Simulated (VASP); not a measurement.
PaS:

```
Pa S
1.0
     0.00000    2.72237    2.72237
     2.72237    0.00000    2.72237
     2.72237    2.72237    0.00000
Pa S
1 1
Direct
  0.50000 0.50000 0.50000
  0.00000 0.00000 0.00000
```

Base run:

| Item | Value |
| --- | --- |
| Program | VASP 6.6.1 |
| Functional | PBEsol |
| Potentials or basis | VASP PAW PBE potentials, release 64 (Pa, S) |
| Cutoff | 500 eV |
| k mesh | 6 × 6 × 6 |
| Occupations | gaussian, width 0.05 eV |
| Spin | collinear spin |
| Starting moments | [0.35, 0.0] μB |

Its results: pressure -0.2 GPa; net moment 0.40 μB per cell.

Question: The run is repeated on the same cell with these changes: k mesh from 6 × 6 × 6 to 10 × 10 × 10; moments at the start from [0.35, 0.0] to [0.33, 0.0]. What comes out?

Answer: Pressure -0.4 GPa; net moment 0.00 μB per cell.

Caveats: the PAW data sets were made with another functional, which shifts forces and pressure a little; a moment this small can come from the mesh or the smearing (at least some runs).

Run times: of two timed runs behind this (PBEsol single point; inputs of 2 atoms), the shorter needed 66 s of wall time and the longer 1.9 min, on one MPI rank of Intel Xeon 8259CL. Launch command: `mpirun -np 1 vasp_std > vasp.out`. The hosts were shared, so the times are rough.
